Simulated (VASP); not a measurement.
# AlRu (Pm-3m) in VASP: single point with PBE

Aim: the single point of AlRu with PBE.

All numbers are computed with VASP 6.6.1; they aren't measurements. Logs are shortened: lines on timing, memory, paths and dates and some standing lists are left out, and cuts for length are marked.

### 1 The cell of the first run

The structure is cubic, space group Pm-3m (No. 221). Conventional cell: a = 3.003 Å, b = 3.003 Å, c = 3.003 Å, α = 90.00°, β = 90.00°, γ = 90.00°. Al (site symmetry m-3m) has 8 Ru at 2.60 Å and 6 Al at 3.00 Å within 3.4 Å. Within 3.4 Å of Ru (site symmetry m-3m) lie 8 Al at 2.60 Å and 6 Ru at 3.00 Å.

### 2 Single point, PBE

Input file INCAR:

```
  PREC = Accurate
  ENCUT = 500
  EDIFF = 1E-6
  ISMEAR = 1
  SIGMA = 0.1
  LREAL = False
  LASPH = True
  NELM = 120
  ALGO = Normal
  ISIF = 2
  LWAVE = False
  LCHARG = False
  GGA = PE
  NBANDS = 16
  GGA_COMPAT = False
```

Input file KPOINTS:

```
regular mesh
0
Gamma
  13 13 13
```

Input file POSCAR:

```
AlRu
1.0
    3.0034414126      0.0000000000      0.0000000000
    0.0000000000      3.0034414126      0.0000000000
    0.0000000000      0.0000000000      3.0034414126
Al Ru
1 1
Direct
    0.0000000000      0.0000000000      0.0000000000
    0.5000000000      0.5000000000      0.5000000000
```

Potentials or basis: VASP PAW PBE potentials, release 64 (Al, Ru_pv).

Run with:

```
cat potpaw_PBE.64/Al/POTCAR potpaw_PBE.64/Ru_pv/POTCAR > POTCAR
mpirun -np 1 vasp_std > vasp.out
```

OUTCAR:

```text
PREC = Accurate
   ENCUT = 500
   EDIFF = 1E-6
   ISMEAR = 1
   LREAL = False
   LASPH = True
   NELM = 120
   ISIF = 2
   GGA = PE

 ion  position               nearest neighbor table
   1  0.000  0.000  0.000-   2 2.60   2 2.60   2 2.60   2 2.60   2 2.60   2 2.60   2 2.60   2 2.60

   2  0.500  0.500  0.500-   1 2.60   1 2.60   1 2.60   1 2.60   1 2.60   1 2.60   1 2.60   1 2.60

  LATTYP: Found a simple cubic cell.
 ALAT       =     3.0034414126

  Lattice vectors:

 A1 = (   3.0034414126,   0.0000000000,   0.0000000000)
 A2 = (   0.0000000000,   3.0034414126,   0.0000000000)
 A3 = (   0.0000000000,   0.0000000000,   3.0034414126)

Analysis of symmetry for initial positions (statically):
=====================================================================
 Subroutine PRICEL returns:
 Original cell was already a primitive cell.

 Routine SETGRP: Setting up the symmetry group for a
 simple cubic supercell.

 Subroutine GETGRP returns: Found 48 space group operations
 (whereof 48 operations were pure point group operations)
 out of a pool of 48 trial point group operations.

The static configuration has the point symmetry O_h .

Analysis of symmetry for dynamics (positions and initial velocities):
=====================================================================
 Subroutine PRICEL returns:
 Original cell was already a primitive cell.

 Routine SETGRP: Setting up the symmetry group for a
 simple cubic supercell.

 Subroutine GETGRP returns: Found 48 space group operations
 (whereof 48 operations were pure point group operations)
 out of a pool of 48 trial point group operations.

The dynamic configuration has the point symmetry O_h .

 Subroutine INISYM returns: Found 48 space group operations
 (whereof 48 operations are pure point group operations),
 and found     1 'primitive' translations

----------------------------------------------------------------------------------------

                                     Primitive cell

  volume of cell :      27.0930

  direct lattice vectors                    reciprocal lattice vectors
     3.003441413  0.000000000  0.000000000     0.332951392  0.000000000  0.000000000
     0.000000000  3.003441413  0.000000000     0.000000000  0.332951392  0.000000000
     0.000000000  0.000000000  3.003441413     0.000000000  0.000000000  0.332951392

  length of vectors
     3.003441413  3.003441413  3.003441413     0.332951392  0.332951392  0.332951392

  position of ions in fractional coordinates (direct lattice)
[... 79 lines left out ...]
   EDIFF  = 0.1E-05   stopping-criterion for ELM
   LREAL  =      F    real-space projection
   EDIFFG = 0.1E-04   stopping-criterion for IOM
   NSW    =      0    number of steps for IOM
   IBRION =     -1    ionic relax: 0-MD 1-quasi-New 2-CG
   NFREE  =      0    steps in history (QN), initial steepest desc. (CG)
   ISIF   =      2    stress and relaxation
   ISYM   =      2    0-nonsym 1-usesym 2-fastsym
   POTIM  = 0.5000    time-step for ionic-motion
   TEBEG  =    0.0;   TEEND  =   0.0 temperature during run
   PSTRESS=    0.0 pullay stress
   NELECT =      17.0000    total number of electrons
   NUPDOWN=      -1.0000    fix difference up-down
   EMIN   =  10.00;   EMAX   =-10.00  energy-range for DOS
   EFERMI =   0.00;   METHOD = LEGACY
   ISMEAR =     1;   SIGMA  =   0.10  broadening in eV -4-tet -1-fermi 0-gaus
   EFERMI_NEDOS =   21; number of points for ismear=-14 and -15
   IALGO  =     38    algorithm
   IMIX   =      4    mixing-type and parameters
     AMIX     =   0.40;   BMIX     =  1.00
     AMIX_MAG =   1.60;   BMIX_MAG =  1.00
  volume/ion in A,a.u.               =      13.55        91.42
  Fermi-wavevector in a.u.,A,eV,Ry     =   1.401539  2.648525 26.726096  1.964313
  Thomas-Fermi vector in A             =   2.524391
   LORBIT       =      0    0 simple, 1 ext, 2 COOP (PROOUT), +10 PAW based schemes
   GGA     = PE    functional components
   LHFCALC =     F    Hartree Fock is set to
   AEXX    =    0.0000 exact exchange contribution
   IVDW    =     0    specifies the selected vdW correction
   LEPSILON=     F    determine dielectric tensor
   LRPA    =     F    only Hartree local field effects (RPA)
 non-spin polarized calculation
 Methfessel and Paxton  Order N= 1 SIGMA  =   0.10
  energy-cutoff  :      500.00
  volume of cell :       27.09
 maximum number of plane-waves:       715
 NGX is ok and might be reduce to    24

 number of electron      16.9999996 magnetization

 Free energy of the ion-electron system (eV)
  ---------------------------------------------------
  ext. energy  EPLUGINS =         0.00000000
  ---------------------------------------------------
  free energy    TOTEN  =       -14.26303631 eV

  energy without entropy =      -14.26382319  energy(sigma->0) =      -14.26329861

 E-fermi :  10.5849     XC(G=0): -12.5046

 val. band max:       10.5711506268   @ k =   0.4615   0.1538   0.0000
 cond. band min:      10.5886889175   @ k =   0.2308   0.0769   0.0769
 fundamental gap:      0.0175382908
 Fermi energy:        10.5849164357

 k-point     1 :       0.0000    0.0000    0.0000
  band No.  band energies     occupation
      1     -31.2021      2.00000
      2     -31.2021      2.00000
      3     -31.2021      2.00000
      4       0.9450      2.00000
      5       7.0526      2.00000
      6       7.0526      2.00000
[... 433 lines left out ...]
      3     -31.1755      2.00000
      4       4.3899      2.00000
      5       6.6429      2.00000
      6       8.4829      2.00000
[... 8 lines left out ...]
     15      22.7716      0.00000
     16      25.1987      0.00000

 [... further k-points ...]

------------------------ aborting loop because EDIFF is reached ----------------------------------------

  FORCE on cell =-STRESS in cart. coord.  units (eV):
  Direction    XX          YY          ZZ          XY          YZ          ZX
  --------------------------------------------------------------------------------------
  -------------------------------------------------------------------------------------
  Total       -0.0014995     -0.0014995     -0.0014995      0.0000000      0.0000000      0.0000000
  in kB       -0.0886761     -0.0886761     -0.0886761      0.0000000      0.0000000      0.0000000
  external PRESSURE =      -0.0886761 kB  Pullay stress =       0.0000000 kB

 VOLUME and BASIS-vectors are now :
 -----------------------------------------------------------------------------
  energy-cutoff  :      500.00
  volume of cell :       27.09
      direct lattice vectors                 reciprocal lattice vectors
     3.003441413  0.000000000  0.000000000     0.332951392  0.000000000  0.000000000
     0.000000000  3.003441413  0.000000000     0.000000000  0.332951392  0.000000000
     0.000000000  0.000000000  3.003441413     0.000000000  0.000000000  0.332951392

 POSITION                                       TOTAL-FORCE (eV/Angst)
 -----------------------------------------------------------------------------------
      0.00000      0.00000      0.00000         0.000000      0.000000      0.000000
      1.50172      1.50172      1.50172         0.000000      0.000000      0.000000
 -----------------------------------------------------------------------------------
    total drift:                                0.000000     -0.000000     -0.000000

  FREE ENERGIE OF THE ION-ELECTRON SYSTEM (eV)
  ---------------------------------------------------
  free  energy   TOTEN  =       -14.2630363137 eV

  energy  without entropy=      -14.2638231936  energy(sigma->0) =      -14.26329861
```

OSZICAR:

```text
N       E                     dE             d eps       ncg     rms          rms(c)
DAV:   1     0.112723333540E+03    0.11272E+03   -0.89658E+03  2768   0.957E+02
DAV:   2    -0.131158432300E+02   -0.12584E+03   -0.12000E+03  3200   0.286E+02
DAV:   3    -0.149108569094E+02   -0.17950E+01   -0.17894E+01  3432   0.357E+01
DAV:   4    -0.149239314146E+02   -0.13075E-01   -0.13045E-01  3480   0.322E+00
DAV:   5    -0.149241313521E+02   -0.19994E-03   -0.19989E-03  3136   0.385E-01    0.119E+01
DAV:   6    -0.143528488351E+02    0.57128E+00   -0.23406E+00  2920   0.164E+01    0.234E+00
DAV:   7    -0.142777416928E+02    0.75107E-01   -0.18038E-01  2872   0.476E+00    0.199E+00
DAV:   8    -0.142631635482E+02    0.14578E-01   -0.16525E-02  3128   0.906E-01    0.195E-01
DAV:   9    -0.142630451804E+02    0.11837E-03   -0.30380E-04  3344   0.157E-01    0.117E-01
DAV:  10    -0.142630367235E+02    0.84569E-05   -0.35173E-05  3104   0.643E-02    0.116E-02
DAV:  11    -0.142630363137E+02    0.40989E-06   -0.82754E-07  2728   0.104E-02
   1 F= -.14263036E+02 E0= -.14263299E+02  d E =0.786880E-03
```

stdout:

```text
POSCAR found type information on POSCAR AlRu
 POSCAR found :  2 types and       2 ions
 scaLAPACK will be used
 LDA part: xc-table for (Slater+PW92), standard interpolation
 POSCAR, INCAR and KPOINTS ok, starting setup
 FFT: planning ... GRIDC
 FFT: planning ... GRID_SOFT
 FFT: planning ... GRID
 WAVECAR not read
 entering main loop
```

It took 16 s on 1 thread of Intel Xeon 8481C, shared host; peak memory 0.16 GiB.

Results:

```
Free energy            : -14.2630 eV
Pressure               : 0.0 GPa
Band gap on the k mesh : zero (an odd number of electrons rules out a gap without spin polarisation)
```

Levels at points of the mesh, in eV from the Fermi level:
```csv
k point,band 6,band 7,band 8,band 9,band 10,band 11,band 12,band 13
"(0.00, 0.00, 0.00)",-3.53,0.15,0.15,0.15,5.99,5.99,5.99,10.87
```
